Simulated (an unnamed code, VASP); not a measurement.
**Al in VASP and in the unnamed code**

```
CELL_PARAMETERS angstrom
-1.63665 1.63665 1.63665
1.63665 -1.63665 1.63665
1.63665 1.63665 -1.63665
ATOMIC_POSITIONS crystal
Al 0.00000 0.00000 0.00000
```

Alike in both runs: task single point; functional LDA; k mesh 16 × 16 × 16; occupations fermi-dirac, width 0.1 eV; no spin polarisation.

|  | VASP | unnamed code |
| --- | --- | --- |
| version | VASP 6.6.1 | unnamed code |
| potentials or method | VASP PAW LDA potentials, release 64 (Al), cutoff 520 eV | plane waves (420 eV) with PAW, scalar-relativistic |
| valence electrons in the cell | 3 | 3 |

|  | VASP | unnamed code | unnamed code less VASP |
| --- | --- | --- | --- |
| pressure (GPa) | -4.8 | -4.8 | -0.04 |

LDA's correlation is that of Perdew and Zunger in VASP and of Perdew and Wang (1992) in the unnamed code.

How long it took:

|  | VASP | unnamed code |
| --- | --- | --- |
| wall time | not given | 0.48 s |
| run on | 1 core | 2 threads |
| processor | Intel Xeon 6975P-C | Arm Neoverse V2 |
| launch command | `mpirun -np 1 vasp_std > vasp.out` | not recorded |

Each run was timed once on a host shared with other jobs, which can slow it. A time includes anything else that the run computed. The unnamed code was a development build.
